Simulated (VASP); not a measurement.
# VCrC2 (R-3m) in VASP: settings compared

Aim: see how the results for VCrC2 move with the level of theory and the settings. Levels: PBEsol, r2SCAN, LDA. Tasks: single point.

All numbers are computed with VASP 6.6.1; they aren't measurements. Logs are shortened: lines on timing, memory, paths and dates and some standing lists are left out, and cuts for length are marked.

## Step 1: The cell of the first run

It takes space group R-3m (No. 166, trigonal). The conventional cell has a = 2.941 Å, b = 2.941 Å, c = 14.312 Å, α = 90.00°, β = 90.00°, γ = 120.00°. Cr (site symmetry -3m) has 6 C at 2.06 Å within 2.7 Å. Within 2.8 Å of V (site symmetry -3m) lie 6 C at 2.09 Å. Within 2.7 Å of C (site symmetry 3m) lie 3 Cr at 2.06 Å and 3 V at 2.09 Å.

## Step 2: Single point, PBEsol, collinear spin, ferromagnetic start (8.93 Å³/atom)

INCAR

```
  PREC = Accurate
  ENCUT = 520
  EDIFF = 1E-6
  ISMEAR = -1
  SIGMA = 0.05
  LREAL = F
  LASPH = T
  NELM = 150
  ALGO = Normal
  ISIF = 2
  LWAVE = F
  LCHARG = F
  ISPIN = 2
  MAGMOM = 3 2 0 0
  LORBIT = 11
  LMAXMIX = 4
  GGA = PS
  NBANDS = 28
```

KPOINTS

```
Automatic mesh
0
Gamma
  11 11 11
```

POSCAR

```
VCrC2
1.0
    1.4703053843      0.8488812094      4.7707728958
   -1.4703053843      0.8488812094      4.7707728958
    0.0000000000     -1.6977624188      4.7707728958
Cr V C
1 1 2
Direct
    0.5000000000      0.5000000000      0.5000000000
    0.0000000000      0.0000000000      0.0000000000
    0.2487590000      0.2487590000      0.2487590000
    0.7512410000      0.7512410000      0.7512410000
```

Potentials or basis: VASP PAW PBE potentials, release 64 (Cr_pv, V_sv, C).

Launch:

```sh
$ cat potpaw_PBE.64/Cr_pv/POTCAR potpaw_PBE.64/V_sv/POTCAR potpaw_PBE.64/C/POTCAR > POTCAR
$ mpirun -np 1 vasp_std > vasp.out
```

OUTCAR:

```text
PREC = Accurate
   ENCUT = 520
   EDIFF = 1E-6
   ISMEAR = -1
   LREAL = F
   LASPH = T
   NELM = 150
   ISIF = 2
   ISPIN = 2
   LORBIT = 11
   GGA = PS

 ion  position               nearest neighbor table
   1  0.500  0.500  0.500-   3 2.06   4 2.06   3 2.06   3 2.06   4 2.06   4 2.06   2 2.93   2 2.93
                             2 2.93   2 2.93   2 2.93   2 2.93
   2  0.000  0.000  0.000-   4 2.09   3 2.09   4 2.09   4 2.09   3 2.09   3 2.09   1 2.93   1 2.93
                             1 2.93   1 2.93   1 2.93   1 2.93
   3  0.249  0.249  0.249-   1 2.06   1 2.06   1 2.06   2 2.09   2 2.09   2 2.09
   4  0.751  0.751  0.751-   1 2.06   1 2.06   1 2.06   2 2.09   2 2.09   2 2.09

  LATTYP: Found a trigonal (rhomboedric) cell.
 ALAT       =     5.0638593241
 COS(alpha) =     0.8313905832

  Lattice vectors:

 A1 = (   1.4703053843,   0.8488812094,   4.7707728958)
 A2 = (  -1.4703053843,   0.8488812094,   4.7707728958)
 A3 = (   0.0000000000,  -1.6977624188,   4.7707728958)

Analysis of symmetry for initial positions (statically):
=====================================================================
 Subroutine PRICEL returns:
 Original cell was already a primitive cell.

 Routine SETGRP: Setting up the symmetry group for a
 trigonal (rhombohedral) supercell.

 Subroutine GETGRP returns: Found 12 space group operations
 (whereof 12 operations were pure point group operations)
 out of a pool of 12 trial point group operations.

The static configuration has the point symmetry D_3d.

Analysis of symmetry for dynamics (positions and initial velocities):
=====================================================================
 Subroutine PRICEL returns:
 Original cell was already a primitive cell.

 Routine SETGRP: Setting up the symmetry group for a
 trigonal (rhombohedral) supercell.

 Subroutine GETGRP returns: Found 12 space group operations
 (whereof 12 operations were pure point group operations)
 out of a pool of 12 trial point group operations.

The dynamic configuration has the point symmetry D_3d.

Analysis of structural, dynamic, and magnetic symmetry:
=====================================================================
 Subroutine PRICEL returns:
 Original cell was already a primitive cell.

 Routine SETGRP: Setting up the symmetry group for a
 trigonal (rhombohedral) supercell.

 Subroutine GETGRP returns: Found 12 space group operations
 (whereof 12 operations were pure point group operations)
 out of a pool of 12 trial point group operations.

The overall configuration has the point symmetry D_3d.

 Subroutine INISYM returns: Found 12 space group operations
 (whereof 12 operations are pure point group operations),
 and found     1 'primitive' translations

[... 123 lines left out ...]
   GGA     = PS    functional components
   LHFCALC =     F    Hartree Fock is set to
   AEXX    =    0.0000 exact exchange contribution
   IVDW    =     0    specifies the selected vdW correction
   LEPSILON=     F    determine dielectric tensor
   LRPA    =     F    only Hartree local field effects (RPA)
 spin polarized calculation
  energy-cutoff  :      520.00
  volume of cell :       35.73
 maximum number of plane-waves:      1007
 NGX is ok and might be reduce to    40

 number of electron      32.9999995 magnetization       0.1207718

 Free energy of the ion-electron system (eV)
  ---------------------------------------------------
  ext. energy  EPLUGINS =         0.00000000
  ---------------------------------------------------
  free energy    TOTEN  =       -39.91050526 eV

  energy without entropy =      -39.88125888  energy(sigma->0) =      -39.89588207

 E-fermi :  10.7095     XC(G=0): -13.6146

 val. band max:       10.7092542599   @ k =  -0.4545   0.1818   0.1818
 cond. band min:      10.7096162974   @ k =   0.4545   0.3636   0.2727
 fundamental gap:      0.0003620375
 Fermi energy:        10.7094881175

 spin component 1

 k-point     1 :       0.0000    0.0000    0.0000
  band No.  band energies     occupation
      1     -54.0366      1.00000
      2     -33.0207      1.00000
      3     -32.9414      1.00000
      4     -32.9414      1.00000
      5     -28.0771      1.00000
      6     -27.8230      1.00000
[... 733 lines left out ...]
     27      22.7599      0.00000
     28      23.1193      0.00000

 [... further k-points ...]

 spin component 2

 k-point     1 :       0.0000    0.0000    0.0000
  band No.  band energies     occupation
      1     -54.0320      1.00000
      2     -32.8746      1.00000
      3     -32.8152      1.00000
      4     -32.8152      1.00000
      5     -28.0710      1.00000
      6     -27.8192      1.00000
[... 733 lines left out ...]
     27      22.7637      0.00000
     28      23.1303      0.00000

 [... further k-points ...]
[... 5 lines left out ...]
  --------------------------------------------------------------------------------------
  -------------------------------------------------------------------------------------
  Total       -3.7698753     -3.7698753     -3.8143016      0.0000000     -0.0000000      0.0000000
  in kB     -169.0608724   -169.0608724   -171.0531787      0.0000000     -0.0000000      0.0000000
  external PRESSURE =    -169.7249745 kB  Pullay stress =       0.0000000 kB

 VOLUME and BASIS-vectors are now :
 -----------------------------------------------------------------------------
  energy-cutoff  :      520.00
  volume of cell :       35.73
      direct lattice vectors                 reciprocal lattice vectors
     1.470305384  0.848881209  4.770772896     0.340065408  0.196336855  0.069869881
    -1.470305384  0.848881209  4.770772896    -0.340065408  0.196336855  0.069869881
     0.000000000 -1.697762419  4.770772896     0.000000000 -0.392673709  0.069869881

 POSITION                                       TOTAL-FORCE (eV/Angst)
 -----------------------------------------------------------------------------------
      0.00000      0.00000      7.15616         0.000000     -0.000000      0.000000
      0.00000      0.00000      0.00000         0.000000      0.000000      0.000000
      0.00000      0.00000      3.56032         0.000000      0.000000     -0.000928
      0.00000      0.00000     10.75200         0.000000      0.000000      0.000928
 -----------------------------------------------------------------------------------
    total drift:                                0.000000      0.000000      0.000000

  FREE ENERGIE OF THE ION-ELECTRON SYSTEM (eV)
  ---------------------------------------------------
  free  energy   TOTEN  =       -39.9105052607 eV

  energy  without entropy=      -39.8812588826  energy(sigma->0) =      -39.89588207

 total charge

# of ion       s       p       d       tot
------------------------------------------
    1        0.322   6.437   4.305  11.065
    2        2.261   6.318   3.164  11.742
    3        0.884   1.498   0.000   2.383
    4        0.884   1.498   0.000   2.383
--------------------------------------------------
tot          4.352  15.751   7.469  27.573

 magnetization (x)

# of ion       s       p       d       tot
------------------------------------------
    1        0.001   0.001   0.128   0.129
    2       -0.000  -0.001   0.005   0.004
    3       -0.001  -0.004   0.000  -0.005
    4       -0.001  -0.004   0.000  -0.005
--------------------------------------------------
tot         -0.001  -0.008   0.132   0.123
```

stdout:

```text
POSCAR found type information on POSCAR CrV C
 POSCAR found :  3 types and       4 ions
 scaLAPACK will be used
 -----------------------------------------------------------------------------
|                                                                             |
|                                                                             |
|     You enforced a specific xc type in the INCAR file but a different       |
|     I HOPE YOU KNOW WHAT YOU ARE DOING!                                     |
|                                                                             |
 -----------------------------------------------------------------------------

 LDA part: xc-table for (Slater+PW92), standard interpolation
 POSCAR, INCAR and KPOINTS ok, starting setup
 FFT: planning ... GRIDC
 FFT: planning ... GRID_SOFT
 FFT: planning ... GRID
 WAVECAR not read
 entering main loop
```

It took 14 min on 1 thread of AMD EPYC 7R13 (Zen 3), shared host; peak memory 0.43 GiB.

What came out:

```
Free energy                                           : -39.9105 eV
Pressure                                              : -17.0 GPa
Net moment                                            : 0.12 μB per cell
Site moments                                          : Cr +0.13; V +0.00; C -0.01 μB
Valence electrons inside the program's atomic spheres : Cr 11.06; V 11.74; C 2.38
```

Stress tensor (GPa, compression positive):
```
-16.91   0.00   0.00
  0.00 -16.91   0.00
  0.00   0.00 -17.11
```

Levels at points of the mesh, in eV from the Fermi level:
Spin up:
```tsv
k point	band 15	band 16	band 17	band 18	band 19	band 20
(0.00, 0.00, 0.00)	-1.40	-0.54	-0.54	0.66	0.66	0.95
```
Spin down:
```csv
k point,band 15,band 16,band 17,band 18,band 19,band 20
"(0.00, 0.00, 0.00)",-1.31,-0.49,-0.49,0.70,0.70,0.95
```

Caveat: the cell stands under tension; an empty level that is flat over the whole mesh can mark a ghost state of the potentials, or a narrow d or f band; the PAW data sets were made with another functional, which shifts forces and pressure a little.

(Part 1 of 3 ends here.)
